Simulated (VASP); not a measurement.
# LaH2Rh3 (Cmmm) in VASP: single point with PBE

Aim: the single point of LaH2Rh3 with PBE.

All numbers are computed with VASP 6.6.1; they aren't measurements. Logs are shortened: lines on timing, memory, paths and dates and some standing lists are left out, and cuts for length are marked.

**1. The cell of the first run**

The structure is orthorhombic, space group Cmmm (No. 65). Conventional cell: a = 5.168 Å, b = 10.599 Å, c = 2.916 Å, α = 90.00°, β = 90.00°, γ = 90.00°. Within 3.8 Å of La (site symmetry mmm) lie 2 La at 2.92 Å and 10 Rh at 2.97 to 3.46 Å and 8 H at 3.29 Å. Within 2.6 Å of H (site symmetry 2/m) lie 4 Rh at 1.98 Å and 2 H at 2.58 Å. Rh (site symmetry m2m) has 4 H at 1.98 Å and 4 Rh at 2.67 to 2.73 Å within 2.8 Å. Rh (site symmetry mmm) has 6 Rh at 2.73 to 2.92 Å and 4 H at 2.95 Å and 4 La at 2.97 Å within 3.6 Å.

The cell was generated, and may not be a known phase.

**2. Single point, PBE**

The input, INCAR:

```
PREC = Accurate ; ENCUT = 500
EDIFF = 1E-6 ; ISMEAR = 0
SIGMA = 0.2 ; LREAL = False
LASPH = True ; NELM = 200
ALGO = Normal ; ISIF = 2
LWAVE = False ; LCHARG = False
GGA = PE ; NBANDS = 38
GGA_COMPAT = False ; LMAXMIX = 6
```

The input, KPOINTS:

```
regular mesh
0
Gamma
  4 4 4
```

The input, POSCAR:

```
LaH2Rh3
1.0
    2.5838149698     -5.2993493821      0.0000000000
    2.5838149698      5.2993493821      0.0000000000
    0.0000000000      0.0000000000      2.9157811124
La H Rh
1 2 3
Direct
    0.5000000000      0.5000000000      0.0000000000
    0.0000000000      0.5000000000      0.5000000000
    0.5000000000      0.0000000000      0.5000000000
    0.2174175964      0.7825824036      0.0000000000
    0.7825824036      0.2174175964      0.0000000000
    0.0000000000      0.0000000000      0.5000000000
```

Potentials or basis: VASP PAW PBE potentials, release 64 (La, H, Rh_pv).

Launch:

```console
$ cat potpaw_PBE.64/La/POTCAR potpaw_PBE.64/H/POTCAR potpaw_PBE.64/Rh_pv/POTCAR > POTCAR
$ mpirun -np 1 vasp_std > vasp.out
```

OUTCAR:

```text
PREC = Accurate
   ENCUT = 500
   EDIFF = 1E-6
   ISMEAR = 0
   LREAL = False
   LASPH = True
   NELM = 200
   ISIF = 2
   GGA = PE

 ion  position               nearest neighbor table
   1  0.500  0.500  0.000-   6 2.97   6 2.97   6 2.97   6 2.97   4 3.00   5 3.00   4 3.46   5 3.46
                             4 3.46   5 3.46
   2  0.000  0.500  0.500-   4 1.98   5 1.98   4 1.98   5 1.98
   3  0.500  0.000  0.500-   4 1.98   5 1.98   4 1.98   5 1.98
   4  0.217  0.783  0.000-   2 1.98   3 1.98   2 1.98   3 1.98   5 2.67   5 2.67   6 2.73   6 2.73
                             1 3.00   1 3.46   1 3.46
   5  0.783  0.217  0.000-   2 1.98   3 1.98   2 1.98   3 1.98   4 2.67   4 2.67   6 2.73   6 2.73
                             1 3.00   1 3.46   1 3.46
   6  0.000  0.000  0.500-   4 2.73   5 2.73   4 2.73   5 2.73   1 2.97   1 2.97   1 2.97   1 2.97

  LATTYP: Found a base centered orthorhombic cell.
 ALAT       =     5.1676299396
 B/A-ratio  =     2.0509786668
 C/A-ratio  =     0.5642395347

  Lattice vectors:

 A1 = (   2.5838149698,  -5.2993493821,   0.0000000000)
 A2 = (   2.5838149698,   5.2993493821,   0.0000000000)
 A3 = (   0.0000000000,   0.0000000000,   2.9157811124)

Analysis of symmetry for initial positions (statically):
=====================================================================
 Subroutine PRICEL returns:
 Original cell was already a primitive cell.

 Routine SETGRP: Setting up the symmetry group for a
 base centered orthorhombic supercell.

 Subroutine GETGRP returns: Found  8 space group operations
 (whereof  8 operations were pure point group operations)
 out of a pool of  8 trial point group operations.

The static configuration has the point symmetry D_2h.

Analysis of symmetry for dynamics (positions and initial velocities):
=====================================================================
 Subroutine PRICEL returns:
 Original cell was already a primitive cell.

 Routine SETGRP: Setting up the symmetry group for a
 base centered orthorhombic supercell.

 Subroutine GETGRP returns: Found  8 space group operations
 (whereof  8 operations were pure point group operations)
 out of a pool of  8 trial point group operations.

The dynamic configuration has the point symmetry D_2h.

 Subroutine INISYM returns: Found  8 space group operations
 (whereof  8 operations are pure point group operations),
 and found     1 'primitive' translations

----------------------------------------------------------------------------------------

                                     Primitive cell

  volume of cell :      79.8489

  direct lattice vectors                    reciprocal lattice vectors
     2.583814970 -5.299349382  0.000000000     0.193512309 -0.094351205  0.000000000
     2.583814970  5.299349382  0.000000000     0.193512309  0.094351205  0.000000000
     0.000000000  0.000000000  2.915781112     0.000000000  0.000000000  0.342961272

  length of vectors
     5.895693655  5.895693655  2.915781112     0.215288559  0.215288559  0.342961272

  position of ions in fractional coordinates (direct lattice)
     0.500000000  0.500000000  0.000000000
     0.000000000  0.500000000  0.500000000
     0.500000000  0.000000000  0.500000000
     0.217417596  0.782582404  0.000000000
     0.782582404  0.217417596  0.000000000
     0.000000000  0.000000000  0.500000000

  ion indices of the primitive-cell ions
   primitive index   ion index
                 1           1
                 2           2
                 3           3
                 4           4
                 5           5
                 6           6

----------------------------------------------------------------------------------------

 KPOINTS: regular mesh

Automatic generation of k-mesh.
 Grid dimensions read from file:
 generate k-points for:    4    4    4

 Generating k-lattice:

  Cartesian coordinates                     Fractional coordinates (reciprocal lattice)
     0.048378077 -0.023587801  0.000000000     0.250000000  0.000000000  0.000000000
     0.048378077  0.023587801  0.000000000     0.000000000  0.250000000  0.000000000
     0.000000000  0.000000000  0.085740318     0.000000000  0.000000000  0.250000000

  Length of vectors
     0.053822140  0.053822140  0.085740318

  Shift w.r.t. Gamma in fractional coordinates (k-lattice)
     0.000000000  0.000000000  0.000000000

 Subroutine IBZKPT returns following result:
 ===========================================

 Found     21 irreducible k-points:

 Following reciprocal coordinates:
            Coordinates               Weight
  0.000000  0.000000  0.000000      1.000000
  0.250000 -0.000000  0.000000      4.000000
  0.500000 -0.000000  0.000000      2.000000
  0.250000  0.250000  0.000000      2.000000
  0.500000  0.250000  0.000000      4.000000
 -0.250000  0.250000  0.000000      2.000000
[... 13 lines left out ...]
 -0.250000  0.250000  0.500000      2.000000
  0.500000  0.500000  0.500000      1.000000
   k-points           NKPTS =     21   k-points in BZ     NKDIM =     21   number of bands    NBANDS=     38
   number of dos      NEDOS =    301   number of ions     NIONS =      6
   total plane-waves  NPLWV =  55296
   dimension x,y,z NGX =    48 NGY =   48 NGZ =   24
   dimension x,y,z NGXF=    96 NGYF=   96 NGZF=   48
   ions per type =               1   2   3
   NGX,Y,Z   is equivalent  to a cutoff of  13.53, 13.53, 13.68 a.u.
   NGXF,Y,Z  is equivalent  to a cutoff of  27.07, 27.07, 27.37 a.u.
 SYSTEM =  unknown system
   PREC   = accura    normal or accurate (medium, high low for compatibility)
   ISTART =      0    job   : 0-new  1-cont  2-samecut
   ICHARG =      2    charge: 1-file 2-atom 10-const
   ISPIN  =      1    spin polarized calculation?
   LNONCOLLINEAR =      F non collinear calculations
   LSORBIT =      F    spin-orbit coupling
   LASPH  =      T    aspherical Exc in radial PAW
   ENCUT  =  500.0 eV  36.75 Ry    6.06 a.u.  10.75 10.75  5.32*2*pi/ulx,y,z
   NELM   =    200;   NELMIN=  2; NELMDL= -5     # of ELM steps
   EDIFF  = 0.1E-05   stopping-criterion for ELM
   LREAL  =      F    real-space projection
   EDIFFG = 0.1E-04   stopping-criterion for IOM
   NSW    =      0    number of steps for IOM
   IBRION =     -1    ionic relax: 0-MD 1-quasi-New 2-CG
   NFREE  =      0    steps in history (QN), initial steepest desc. (CG)
   ISIF   =      2    stress and relaxation
   ISYM   =      2    0-nonsym 1-usesym 2-fastsym
   POTIM  = 0.5000    time-step for ionic-motion
   TEBEG  =    0.0;   TEEND  =   0.0 temperature during run
   PSTRESS=    0.0 pullay stress
   NELECT =      58.0000    total number of electrons
   NUPDOWN=      -1.0000    fix difference up-down
   EMIN   =  10.00;   EMAX   =-10.00  energy-range for DOS
   EFERMI =   0.00;   METHOD = LEGACY
   ISMEAR =     0;   SIGMA  =   0.20  broadening in eV -4-tet -1-fermi 0-gaus
   EFERMI_NEDOS =   21; number of points for ismear=-14 and -15
   IALGO  =     38    algorithm
   IMIX   =      4    mixing-type and parameters
     AMIX     =   0.40;   BMIX     =  1.00
     AMIX_MAG =   1.60;   BMIX_MAG =  1.00
  volume/ion in A,a.u.               =      13.31        89.81
  Fermi-wavevector in a.u.,A,eV,Ry     =   1.471616  2.780951 29.465512  2.165654
  Thomas-Fermi vector in A             =   2.586730
   LORBIT       =      0    0 simple, 1 ext, 2 COOP (PROOUT), +10 PAW based schemes
   GGA     = PE    functional components
   LHFCALC =     F    Hartree Fock is set to
   AEXX    =    0.0000 exact exchange contribution
   IVDW    =     0    specifies the selected vdW correction
   LEPSILON=     F    determine dielectric tensor
   LRPA    =     F    only Hartree local field effects (RPA)
 non-spin polarized calculation
 Gauss-broadening in eV      SIGMA  =   0.20
  energy-cutoff  :      500.00
  volume of cell :       79.85
 maximum number of plane-waves:      2058
 NGX is ok and might be reduce to    48
   NGX = 21   NGY = 21   NGZ = 11

 number of electron      58.0000010 magnetization

 Free energy of the ion-electron system (eV)
  ---------------------------------------------------
  ext. energy  EPLUGINS =         0.00000000
  ---------------------------------------------------
  free energy    TOTEN  =       -34.03867532 eV

  energy without entropy =      -33.96757627  energy(sigma->0) =      -34.00312579

 E-fermi :   9.7236     XC(G=0): -12.1643

 val. band max:        9.7159235863   @ k =   0.5000   0.5000   0.5000
 cond. band min:       9.7286323306   @ k =   0.2500  -0.0000   0.0000
 fundamental gap:      0.0127087443
 Fermi energy:         9.7236450469

 k-point     1 :       0.0000    0.0000    0.0000
  band No.  band energies     occupation
      1     -36.6038      2.00000
      2     -36.5011      2.00000
      3     -36.3722      2.00000
      4     -36.3588      2.00000
      5     -36.3124      2.00000
      6     -36.2378      2.00000
[... 30 lines left out ...]
     37      12.7841      0.00000
     38      12.8479      0.00000

 k-point     2 :       0.2500   -0.0000    0.0000
  band No.  band energies     occupation
      1     -36.5633      2.00000
      2     -36.4866      2.00000
      3     -36.3748      2.00000
      4     -36.3655      2.00000
      5     -36.3206      2.00000
      6     -36.2646      2.00000
[... 30 lines left out ...]
     37      12.7489      0.00000
     38      12.8350      0.00000

 k-point     3 :       0.5000   -0.0000    0.0000
  band No.  band energies     occupation
      1     -36.5159      2.00000
      2     -36.4494      2.00000
      3     -36.3988      2.00000
      4     -36.3549      2.00000
      5     -36.3326      2.00000
      6     -36.3247      2.00000
[... 30 lines left out ...]
     37      12.7048      0.00000
     38      12.8440      0.00000

 k-point     4 :       0.2500    0.2500    0.0000
  band No.  band energies     occupation
      1     -36.5155      2.00000
      2     -36.4513      2.00000
      3     -36.3962      2.00000
      4     -36.3549      2.00000
      5     -36.3326      2.00000
      6     -36.3261      2.00000
[... 30 lines left out ...]
     37      12.7301      0.00000
     38      12.8177      0.00000
[... 580 lines left out ...]
      4     -36.4907      2.00000
      5     -36.3575      2.00000
      6     -36.2619      2.00000
[... 30 lines left out ...]
     37      12.6022      0.00000
     38      12.8347      0.00000

 k-point    20 :      -0.2500    0.2500    0.5000
  band No.  band energies     occupation
      1     -36.5793      2.00000
      2     -36.5683      2.00000
      3     -36.5019      2.00000
      4     -36.4983      2.00000
      5     -36.3484      2.00000
      6     -36.2574      2.00000
[... 30 lines left out ...]
     37      12.4181      0.00000
     38      12.8099      0.00000

 k-point    21 :       0.5000    0.5000    0.5000
  band No.  band energies     occupation
      1     -36.5812      2.00000
      2     -36.5793      2.00000
      3     -36.5048      2.00000
      4     -36.4814      2.00000
      5     -36.3425      2.00000
      6     -36.2604      2.00000
[... 30 lines left out ...]
     37      12.6196      0.00000
     38      12.8917      0.00000

------------------------ aborting loop because EDIFF is reached ----------------------------------------

  FORCE on cell =-STRESS in cart. coord.  units (eV):
  Direction    XX          YY          ZZ          XY          YZ          ZX
  --------------------------------------------------------------------------------------
  -------------------------------------------------------------------------------------
  Total       -0.0257264     -0.0556543     -0.0356717      0.0000000      0.0000000      0.0000000
  in kB       -0.5162037     -1.1167096     -0.7157567      0.0000000      0.0000000      0.0000000
  external PRESSURE =      -0.7828900 kB  Pullay stress =       0.0000000 kB

 VOLUME and BASIS-vectors are now :
 -----------------------------------------------------------------------------
  energy-cutoff  :      500.00
  volume of cell :       79.85
      direct lattice vectors                 reciprocal lattice vectors
     2.583814970 -5.299349382  0.000000000     0.193512309 -0.094351205  0.000000000
     2.583814970  5.299349382  0.000000000     0.193512309  0.094351205  0.000000000
     0.000000000  0.000000000  2.915781112     0.000000000  0.000000000  0.342961272

 POSITION                                       TOTAL-FORCE (eV/Angst)
 -----------------------------------------------------------------------------------
      2.58381      0.00000      0.00000         0.000000      0.000000      0.000000
      1.29191      2.64967      1.45789        -0.000000      0.000000      0.000000
      1.29191     -2.64967      1.45789         0.000000      0.000000      0.000000
      2.58381      2.99501      0.00000         0.000000      0.017481      0.000000
      2.58381     -2.99501      0.00000         0.000000     -0.017481      0.000000
      0.00000      0.00000      1.45789         0.000000      0.000000      0.000000
 -----------------------------------------------------------------------------------
    total drift:                                0.000000      0.000000     -0.000000

  FREE ENERGIE OF THE ION-ELECTRON SYSTEM (eV)
  ---------------------------------------------------
  free  energy   TOTEN  =       -34.0386753179 eV

  energy  without entropy=      -33.9675762715  energy(sigma->0) =      -34.00312579
```

It took 84 s on 1 thread of Intel Xeon (Emerald Rapids), shared host; peak memory 0.27 GiB.

Results:

```yaml
Free_energy: -34.0387 eV
Pressure: -0.1 GPa
Largest_force: 0.017 eV/Å
Band_gap_on_the_k_mesh: zero (bands 29 and 30 overlap by 1.05 eV)
```

Forces on the atoms (eV/Å):
```
La   0.000  0.000  0.000
H    0.000  0.000  0.000
H    0.000  0.000  0.000
Rh   0.000  0.017  0.000
Rh   0.000 -0.017  0.000
Rh   0.000  0.000  0.000
```

Caveat: the k points lie up to 0.54 Å⁻¹ apart, too coarse for converged energies and pressures of a metal; spin-orbit coupling is left out, which moves the levels of the heavy elements.
